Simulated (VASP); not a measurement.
# B26P27 (a cell with a defect) in VASP: relaxation of the atoms with PBE

Aim: the relaxation of the atoms of B26P27 (a cell with a defect) with PBE.

All numbers are computed with VASP 6.6.1; they aren't measurements. Logs are shortened: lines on timing, memory, paths and dates and some standing lists are left out, and cuts for length are marked.

**1. The cell of the first run**

The cell holds a defect, 53 atoms: a = 9.614 Å, b = 9.614 Å, c = 9.614 Å, α = 60.00°, β = 60.00°, γ = 60.00°.

**2. Relaxation of the atoms, PBE (atoms taken out)**

Input file INCAR:

```
ALGO     = Normal         # electronic algorithm
EDIFF    = 1E-7           # SCF threshold, eV
EDIFFG   = -0.03          # ionic threshold
ENCUT    = 520            # plane-wave cutoff, eV
GGA      = PE             # functional
IBRION   = 2              # ionic algorithm
ISIF     = 2              # what is computed and relaxed
ISMEAR   = -1             # smearing method
LASPH    = True           # aspherical terms in the spheres
LCHARG   = False          # write CHGCAR
LREAL    = Auto         
LUSENCCL = False        
LWAVE    = False          # write WAVECAR
NELECT   = 216.0        
NELM     = 60             # most SCF steps
NSW      = 60             # ionic steps
PREC     = Accurate       # precision mode
SIGMA    = 0.01           # smearing width, eV
```

Input file KPOINTS:

```
k-points
0
Gamma
  3 3 3
```

Input file POSCAR:

```
B26P27
1.0
    0.0000000000      6.7982171535      6.7982171535
    6.7982171535      0.0000000000      6.7982171535
    6.7982171535      6.7982171535      0.0000000000
B P
26 27
Direct
    0.0000000000      0.0000000000      0.3333333333
    0.0000000000      0.0000000000      0.6666666667
    0.0000000000      0.3333333333      0.0000000000
    0.0000000000      0.3333333333      0.3333333333
    0.0000000000      0.3333333333      0.6666666667
    0.0000000000      0.6666666667      0.0000000000
    0.0000000000      0.6666666667      0.3333333333
    0.0000000000      0.6666666667      0.6666666667
    0.3333333333      0.0000000000      0.0000000000
    0.3333333333      0.0000000000      0.3333333333
    0.3333333333      0.0000000000      0.6666666667
    0.3333333333      0.3333333333      0.0000000000
    0.3333333333      0.3333333333      0.3333333333
    0.3333333333      0.3333333333      0.6666666667
    0.3333333333      0.6666666667      0.0000000000
    0.3333333333      0.6666666667      0.3333333333
    0.3333333333      0.6666666667      0.6666666667
    0.6666666667      0.0000000000      0.0000000000
    0.6666666667      0.0000000000      0.3333333333
    0.6666666667      0.0000000000      0.6666666667
    0.6666666667      0.3333333333      0.0000000000
    0.6666666667      0.3333333333      0.3333333333
    0.6666666667      0.3333333333      0.6666666667
    0.6666666667      0.6666666667      0.0000000000
    0.6666666667      0.6666666667      0.3333333333
    0.6666666667      0.6666666667      0.6666666667
    0.2500000000      0.2500000000      0.2500000000
    0.2500000000      0.2500000000      0.5833333333
    0.2500000000      0.2500000000      0.9166666667
    0.2500000000      0.5833333333      0.2500000000
    0.2500000000      0.5833333333      0.5833333333
    0.2500000000      0.5833333333      0.9166666667
    0.2500000000      0.9166666667      0.2500000000
    0.2500000000      0.9166666667      0.5833333333
    0.2500000000      0.9166666667      0.9166666667
    0.5833333333      0.2500000000      0.2500000000
    0.5833333333      0.2500000000      0.5833333333
    0.5833333333      0.2500000000      0.9166666667
    0.5833333333      0.5833333333      0.2500000000
    0.5833333333      0.5833333333      0.5833333333
    0.5833333333      0.5833333333      0.9166666667
    0.5833333333      0.9166666667      0.2500000000
    0.5833333333      0.9166666667      0.5833333333
    0.5833333333      0.9166666667      0.9166666667
    0.9166666667      0.2500000000      0.2500000000
    0.9166666667      0.2500000000      0.5833333333
    0.9166666667      0.2500000000      0.9166666667
    0.9166666667      0.5833333333      0.2500000000
    0.9166666667      0.5833333333      0.5833333333
    0.9166666667      0.5833333333      0.9166666667
    0.9166666667      0.9166666667      0.2500000000
    0.9166666667      0.9166666667      0.5833333333
    0.9166666667      0.9166666667      0.9166666667
```

Potentials or basis: VASP PAW PBE potentials, release 64 (B, P).

On the command line:

```
$ cat potpaw_PBE.64/B/POTCAR potpaw_PBE.64/P/POTCAR > POTCAR
$ mpirun -np 1 vasp_std > vasp.out
```

OUTCAR:

```text
EDIFF = 1E-7
   EDIFFG = -0.03
   ENCUT = 520
   GGA = PE
   IBRION = 2
   ISIF = 2
   ISMEAR = -1
   LASPH = True
   LREAL = Auto
   NELECT = 216.0
   NELM = 60
   NSW = 60
   PREC = Accurate

 ion  position               nearest neighbor table
   1  0.000  0.000  0.333-  51 1.96  45 1.96  33 1.96  52 1.96
   2  0.000  0.000  0.667-  34 1.96  46 1.96  52 1.96  53 1.96
   3  0.000  0.333  0.000-  47 1.96  45 1.96  29 1.96  50 1.96
   4  0.000  0.333  0.333-  45 1.96  27 1.96  46 1.96  48 1.96
   5  0.000  0.333  0.667-  28 1.96  46 1.96  47 1.96  49 1.96
   6  0.000  0.667  0.000-  32 1.96  48 1.96  50 1.96  53 1.96
[... 33 lines left out ...]
  40  0.583  0.583  0.583-  17 1.96  23 1.96  25 1.96  26 1.96
  41  0.583  0.583  0.917-  15 1.96  21 1.96  26 1.96  24 1.96
  42  0.583  0.917  0.250-  10 1.96  18 1.96  19 1.96  25 1.96
  43  0.583  0.917  0.583-  11 1.96  19 1.96  26 1.96  20 1.96
  44  0.583  0.917  0.917-   9 1.96  18 1.96  20 1.96  24 1.96
  45  0.917  0.250  0.250-   4 1.96   3 1.96   1 1.96  22 1.96
  46  0.917  0.250  0.583-   2 1.96   4 1.96   5 1.96  23 1.96
  47  0.917  0.250  0.917-   3 1.96   5 1.96  21 1.96
  48  0.917  0.583  0.250-   4 1.96   6 1.96   7 1.96  25 1.96
  49  0.917  0.583  0.583-   5 1.96   7 1.96  26 1.96   8 1.96
  50  0.917  0.583  0.917-   3 1.96   6 1.96   8 1.96  24 1.96
  51  0.917  0.917  0.250-   1 1.96   7 1.96  19 1.96
  52  0.917  0.917  0.583-   1 1.96   2 1.96   8 1.96  20 1.96
  53  0.917  0.917  0.917-   2 1.96   6 1.96  18 1.96

  LATTYP: Found a face centered cubic cell.
 ALAT       =    13.5964343070

  Lattice vectors:

 A1 = (   0.0000000000,   6.7982171535,   6.7982171535)
 A2 = (   6.7982171535,   0.0000000000,   6.7982171535)
 A3 = (   6.7982171535,   6.7982171535,   0.0000000000)

Analysis of symmetry for initial positions (statically):
=====================================================================
 Subroutine PRICEL returns:
 Original cell was already a primitive cell.

 Routine SETGRP: Setting up the symmetry group for a
 face centered cubic supercell.

 Subroutine GETGRP returns: Found 24 space group operations
 (whereof 24 operations were pure point group operations)
 out of a pool of 48 trial point group operations.

The static configuration has the point symmetry T_d .

Analysis of symmetry for dynamics (positions and initial velocities):
=====================================================================
 Subroutine PRICEL returns:
 Original cell was already a primitive cell.

 Routine SETGRP: Setting up the symmetry group for a
 face centered cubic supercell.

 Subroutine GETGRP returns: Found 24 space group operations
[... 194 lines left out ...]
   PSTRESS=    0.0 pullay stress
   NELECT =     216.0000    total number of electrons
   NUPDOWN=      -1.0000    fix difference up-down
   EMIN   =  10.00;   EMAX   =-10.00  energy-range for DOS
   EFERMI =   0.00;   METHOD = LEGACY
   ISMEAR =    -1;   SIGMA  =   0.01  broadening in eV -4-tet -1-fermi 0-gaus
   EFERMI_NEDOS =   21; number of points for ismear=-14 and -15
   IALGO  =     38    algorithm
   IMIX   =      4    mixing-type and parameters
     AMIX     =   0.40;   BMIX     =  1.00
     AMIX_MAG =   1.60;   BMIX_MAG =  1.00
  volume/ion in A,a.u.               =      11.86        80.01
  Fermi-wavevector in a.u.,A,eV,Ry     =   1.146800  2.167138 17.893708  1.315150
  Thomas-Fermi vector in A             =   2.283483
   LORBIT       =      0    0 simple, 1 ext, 2 COOP (PROOUT), +10 PAW based schemes
   GGA     = PE    functional components
   LHFCALC =     F    Hartree Fock is set to
   AEXX    =    0.0000 exact exchange contribution
   IVDW    =     0    specifies the selected vdW correction
   LEPSILON=     F    determine dielectric tensor
   LRPA    =     F    only Hartree local field effects (RPA)
 conjugate gradient relaxation of ions
 non-spin polarized calculation
  energy-cutoff  :      520.00
  volume of cell :      628.37
 maximum number of plane-waves:     16952
   NGX = 35   NGY = 35   NGZ = 35

--------------------------------------- Ionic step        1  -------------------------------------------

 number of electron     216.0000008 magnetization

 Free energy of the ion-electron system (eV)
  ---------------------------------------------------
  ext. energy  EPLUGINS =         0.00000000
  ---------------------------------------------------
  free energy    TOTEN  =      -314.22493048 eV

  energy without entropy =     -314.22261084  energy(sigma->0) =     -314.22377066

------------------------ aborting loop because EDIFF is reached ----------------------------------------

  FORCE on cell =-STRESS in cart. coord.  units (eV):
  Direction    XX          YY          ZZ          XY          YZ          ZX
  --------------------------------------------------------------------------------------
  -------------------------------------------------------------------------------------
  Total       40.3289234     40.3289234     40.3289234      0.0000000      0.0000000      0.0000000
  in kB      102.8281721    102.8281721    102.8281721      0.0000000      0.0000000      0.0000000
  external PRESSURE =     102.8281721 kB  Pullay stress =       0.0000000 kB
[... 596 lines left out ...]
--------------------------------------- Ionic step        8  -------------------------------------------

 number of electron     216.0000001 magnetization

 Free energy of the ion-electron system (eV)
  ---------------------------------------------------
  ext. energy  EPLUGINS =         0.00000000
  ---------------------------------------------------
  free energy    TOTEN  =      -314.61594182 eV

  energy without entropy =     -314.61593683  energy(sigma->0) =     -314.61593932

 E-fermi :   8.5022     XC(G=0): -10.9407

 val. band max:        8.4107415077   @ k =   0.0000   0.0000   0.0000
 cond. band min:       8.6004966922   @ k =   0.3333   0.3333   0.0000
 fundamental gap:      0.1897551845
 Fermi energy:         8.5021511157

 k-point     1 :       0.0000    0.0000    0.0000
  band No.  band energies     occupation
      1      -8.1692      2.00000
      2      -6.3696      2.00000
      3      -6.3490      2.00000
      4      -6.3490      2.00000
      5      -6.3490      2.00000
      6      -6.2130      2.00000
[... 481 lines left out ...]
    119      10.5811      0.00000
    120      10.6122      0.00000
 [bands above 120 left out]

------------------------ aborting loop because EDIFF is reached ----------------------------------------

  FORCE on cell =-STRESS in cart. coord.  units (eV):
  Direction    XX          YY          ZZ          XY          YZ          ZX
  --------------------------------------------------------------------------------------
  -------------------------------------------------------------------------------------
  Total       38.1647395     38.1647395     38.1647395      0.0000000     -0.0000000     -0.0000000
  in kB       97.3100710     97.3100710     97.3100710      0.0000000     -0.0000000     -0.0000000
  external PRESSURE =      97.3100710 kB  Pullay stress =       0.0000000 kB
[... 68 lines left out ...]
  FREE ENERGIE OF THE ION-ELECTRON SYSTEM (eV)
  ---------------------------------------------------
  free  energy   TOTEN  =      -314.6159418229 eV

  energy  without entropy=     -314.6159368262  energy(sigma->0) =     -314.61593932

 reached required accuracy - stopping structural energy minimisation
```

It took 7.7 min on 1 × NVIDIA H100 80GB with 1 thread of AMD EPYC 7R13 (Zen 3), shared host; peak memory 1.7 GiB.

Results:

| Quantity | Value |
| --- | --- |
| Free energy | -314.6159 eV |
| Energy gained by relaxing | 7.4 meV/atom |
| Ionic steps | 8 |
| Largest force after relaxing | 0.018 eV/Å |

Forces in eV/Å, atoms in the order of the input:
```
B   -0.011 -0.011 -0.004
B    0.011  0.011 -0.004
B   -0.011 -0.004 -0.011
B   -0.002  0.002  0.002
B    0.004  0.011 -0.011
B    0.011 -0.004  0.011
B    0.004 -0.011  0.011
B    0.001 -0.001 -0.001
B   -0.004 -0.011 -0.011
B    0.002 -0.002  0.002
B    0.011  0.004 -0.011
B    0.002  0.002 -0.002
B   -0.002 -0.002 -0.002
B    0.000  0.000 -0.006
B    0.011 -0.011  0.004
B    0.000 -0.006  0.000
B    0.006  0.000  0.000
B   -0.004  0.011  0.011
B   -0.011  0.004  0.011
B   -0.001  0.001 -0.001
B   -0.011  0.011  0.004
B   -0.006  0.000  0.000
B    0.000  0.006  0.000
B   -0.001 -0.001  0.001
B    0.000  0.000  0.006
B    0.001  0.001  0.001
P    0.000  0.000  0.000
P    0.001  0.001  0.004
P   -0.001 -0.001  0.004
P    0.001  0.004  0.001
P   -0.001  0.001  0.001
P   -0.004 -0.001  0.001
P   -0.001  0.004 -0.001
P   -0.004  0.001 -0.001
P   -0.010  0.010  0.010
P    0.004  0.001  0.001
P    0.001 -0.001  0.001
P   -0.001 -0.004  0.001
P    0.001  0.001 -0.001
P   -0.001 -0.001 -0.001
P    0.000  0.000  0.003
P   -0.001  0.001 -0.004
P    0.000  0.003  0.000
P   -0.003  0.000  0.000
P    0.004 -0.001 -0.001
P    0.001 -0.004 -0.001
P    0.010 -0.010  0.010
P    0.001 -0.001 -0.004
P    0.003  0.000  0.000
P    0.000 -0.003  0.000
P    0.010  0.010 -0.010
P    0.000  0.000 -0.003
P   -0.010 -0.010 -0.010
```

Step by step:
| step | energy change (eV) | largest force (eV/Å) | pressure (GPa) |
| --- | --- | --- | --- |
| 1 | 0.0000 | 0.8192 | 10.28 |
| 2 | -0.2635 | 0.5534 | 10.22 |
| 3 | -0.2727 | 0.4832 | 10.22 |
| 4 | -0.3599 | 0.2893 | 10.01 |
| 5 | -0.3800 | 0.1296 | 9.87 |
| 6 | -0.3894 | 0.0584 | 9.79 |
| 7 | -0.3895 | 0.0519 | 9.79 |
| 8 | -0.3910 | 0.0179 | 9.73 |

Final structure:
```
B P
1.0
     0.00000    6.79822    6.79822
     6.79822    0.00000    6.79822
     6.79822    6.79822    0.00000
B P
26 27
Direct
  0.99753 0.99753 0.33401
  0.99753 0.99753 0.67094
  0.99753 0.33401 0.99753
  0.99880 0.33373 0.33373
  0.99753 0.33401 0.67094
  0.99753 0.67094 0.99753
  0.99753 0.67094 0.33401
  0.99899 0.66700 0.66700
  0.33401 0.99753 0.99753
  0.33373 0.99880 0.33373
  0.33401 0.99753 0.67094
  0.33373 0.33373 0.99880
  0.33373 0.33373 0.33373
  0.33287 0.33287 0.66713
  0.33401 0.67094 0.99753
  0.33287 0.66713 0.33287
  0.33287 0.66713 0.66713
  0.67094 0.99753 0.99753
  0.67094 0.99753 0.33401
  0.66700 0.99899 0.66700
  0.67094 0.33401 0.99753
  0.66713 0.33287 0.33287
  0.66713 0.33287 0.66713
  0.66700 0.66700 0.99899
  0.66713 0.66713 0.33287
  0.66700 0.66700 0.66700
  0.25000 0.25000 0.25000
  0.24865 0.24865 0.58481
  0.24865 0.24865 0.91790
  0.24865 0.58481 0.24865
  0.24950 0.58350 0.58350
  0.24865 0.58481 0.91790
  0.24865 0.91790 0.24865
  0.24865 0.91790 0.58481
  0.23672 0.92109 0.92109
  0.58481 0.24865 0.24865
  0.58350 0.24950 0.58350
  0.58481 0.24865 0.91790
  0.58350 0.58350 0.24950
  0.58350 0.58350 0.58350
  0.58203 0.58203 0.91797
  0.58481 0.91790 0.24865
  0.58203 0.91797 0.58203
  0.58203 0.91797 0.91797
  0.91790 0.24865 0.24865
  0.91790 0.24865 0.58481
  0.92109 0.23672 0.92109
  0.91790 0.58481 0.24865
  0.91797 0.58203 0.58203
  0.91797 0.58203 0.91797
  0.92109 0.92109 0.23672
  0.91797 0.91797 0.58203
  0.92109 0.92109 0.92109
```

Caveat: the cell carries a net charge on a neutralising background, which shifts energy and pressure; the cell differs from its parent crystal (atoms taken out); the cell is charged against a uniform background, so pressure and absolute levels hang on convention.
